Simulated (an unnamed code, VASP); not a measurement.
**Hf3GeW: VASP beside the unnamed code**

File INCAR:

```
SYSTEM = Hf3GeW
PREC = Accurate
ENCUT = 600
EDIFF = 1E-6
ISMEAR = 0
SIGMA = 0.1
LREAL = .FALSE.
LASPH = .TRUE.
NELM = 80
ALGO = Normal
ISIF = 3
LWAVE = .FALSE.
LCHARG = .FALSE.
GGA = PE
IBRION = 2
NSW = 90
EDIFFG = -0.04
```

File KPOINTS:

```
regular mesh
0
G
  4 4 4
  0 0 0
```

Contents of POSCAR:

```
Hf3GeW
1.0
    4.5353933100      0.0000000000      0.0000000000
    0.0000000000      4.5353933100      0.0000000000
    0.0000000000      0.0000000000      4.5353933100
Hf Ge W
3 1 1
Direct
    0.5000000000      0.5000000000      0.0000000000
    0.0000000000      0.5000000000      0.5000000000
    0.5000000000      0.0000000000      0.5000000000
    0.5000000000      0.5000000000      0.5000000000
    0.0000000000      0.0000000000      0.0000000000
```

Input for the unnamed code:

```yaml
crystal:
  lattice:
    - [4.53539331, 0.0, 0.0]
    - [0.0, 4.53539331, 0.0]
    - [0.0, 0.0, 4.53539331]
  atoms:
    - { symbol: Hf, position: [0.5, 0.5, 0.0] }
    - { symbol: Hf, position: [0.0, 0.5, 0.5] }
    - { symbol: Hf, position: [0.5, 0.0, 0.5] }
    - { symbol: Ge, position: [0.5, 0.5, 0.5] }
    - { symbol: W, position: [0.0, 0.0, 0.0] }
basis:
  ecutwfc: 420
kpoints:
  mp_grid: { grid: [4, 4, 4] }
hamiltonian:
  xc: pbe
scf:
  occupations: { method: gaussian, width: 0.1 }
  lower_state_search: "off"
output:
  forces: true
  stress: true
  eigenvalues: true
relax:
  adjacent_minimum: "off"
  f_tol: 0.04
  max_steps: 70
  cell: { stress_tol: 0.4 }
```

Change from the starting cell: species swapped into the Tb3InN type (Pm-3m, No. 221).

Alike in both runs: task relaxation of cell and atoms; functional PBE; k mesh 4 × 4 × 4; occupations gaussian, width 0.1 eV; no spin polarisation.

```csv
,VASP,unnamed code
version,VASP 6.6.1,unnamed code
potentials or method,"VASP PAW PBE potentials, release 64 (Hf_pv, Ge_d, W_sv), cutoff 600 eV","scalar-relativistic, plane waves, PAW"
valence electrons in the cell,58,106
```

VASP gave:

```
gap on the k mesh at the Fermi level, each at its own relaxed structure (eV) : none
relaxed volume (Å³/atom)                                                     : 22.94
relaxed length of the cell vector where the two differ most in proportion (Å)              : 4.858
```

Question: Estimate the unnamed code's values.

Answer: gap on the k mesh at the Fermi level, each at its own relaxed structure (eV): none; relaxed volume (Å³/atom): 22.95; relaxed length of the cell vector where the two differ most in proportion (Å): 4.860.

A gap of «none» marks a metal or a gap that the smearing closes. VASP's potentials hold 58 valence electrons a cell and the unnamed code's 106, so a difference there can come from the potentials and not from the codes.

Spin-orbit coupling is off throughout. Noted on VASP's run: the volume moved by over 15 %.

Run times:

|  | VASP | unnamed code |
| --- | --- | --- |
| wall time | not given | 48 s |
| run on | 1 core | 1 thread |
| processor | Intel Xeon 8259CL | Arm Neoverse N1 |
| launch command | `mpirun -np 1 vasp_std > vasp.out` | `dft run input.yaml --threads 1 --pin off --max-ram 2560MiB --backend cpu --events-out ev --progress --plain --runs-dir out` |

Each time is that of a single run on a shared host, so it is rough. The unnamed code's time covers its whole relaxation, of 5 steps. The unnamed code was a development build. These times show the scale of the cost.
